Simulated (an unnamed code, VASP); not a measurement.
**One calculation of Mn, two programs**

INCAR

```
SYSTEM = Mn
PREC = Accurate ; ENCUT = 520
EDIFF = 1E-6 ; ISMEAR = 0
SIGMA = 0.05 ; LREAL = .False.
LASPH = .True. ; NELM = 150
ALGO = Normal ; ISIF = 2
LWAVE = .False. ; LCHARG = .False.
ISPIN = 2 ; MAGMOM = 0.5 0.5
LORBIT = 11 ; LMAXMIX = 4
GGA = PE ; NBANDS = 24
```

Contents of KPOINTS:

```
regular mesh
0
Gamma
  20 20 10
  0 0 0
```

POSCAR

```
Mn
1.0
    2.4814288107      0.0000000000      0.0000000000
   -1.2407144054      2.1489803878      0.0000000000
    0.0000000000      0.0000000000      4.0135258042
Mn
2
Direct
    0.3333333333      0.6666666667      0.7500000000
    0.6666666667      0.3333333333      0.2500000000
```

Input for the unnamed code:

```yaml
crystal:
  lattice:
    - [2.4814288107, 0.0, 0.0]
    - [-1.2407144054, 2.1489803878, 0.0]
    - [0.0, 0.0, 4.0135258042]
  atoms:
    - { symbol: Mn, position: [0.3333333333, 0.6666666667, 0.75], spin: 0.5 }
    - { symbol: Mn, position: [0.6666666667, 0.3333333333, 0.25], spin: 0.5 }
basis:
  ecutwfc: 420
  ecutrho_ratio: 4
kpoints:
  mp_grid: { grid: [20, 20, 10] }
hamiltonian:
  xc: pbe
scf:
  occupations: { method: gaussian, width: 0.05 }
output:
  forces: true
  stress: true
  eigenvalues: true
  populations: true
magnetization:
  spin_polarized: true
```

Alike in both runs: task single point; functional PBE; k mesh 20 × 20 × 10; occupations gaussian, width 0.05 eV; collinear spin.

|  | VASP | unnamed code |
| --- | --- | --- |
| version | VASP 6.6.1 | unnamed code |
| potentials or method | VASP PAW PBE potentials, release 64 (Mn_pv) | scalar-relativistic, plane waves, PAW |
| plane-wave cutoff (eV) | 520 | 420 |
| valence electrons in the cell | 26 | 30 |

The unnamed code gave:

```
gap on the k mesh at the Fermi level (eV)                     : none
pressure (GPa)                                                : 1.1
traceless stress, the component that is largest in VASP (GPa) : 0.45
net moment per atom (μB)                                      : 0.00
size of the moment on the site where the two differ most (μB) : 0.44
```

Estimate VASP's values.

gap on the k mesh at the Fermi level (eV): none; pressure (GPa): -0.1; traceless stress, the component that is largest in VASP (GPa): -0.11; net moment per atom (μB): 0.00; size of the moment on the site where the two differ most (μB): 0.00.

Site moments also hang on the region over which each program counts them. A gap of «none» marks a metal or a gap that the smearing closes. VASP's potentials hold 26 valence electrons a cell and the unnamed code's 30, so a difference there can come from the potentials and not from the codes. The unnamed code's warnings: seeded moment not kept, stability check not made.
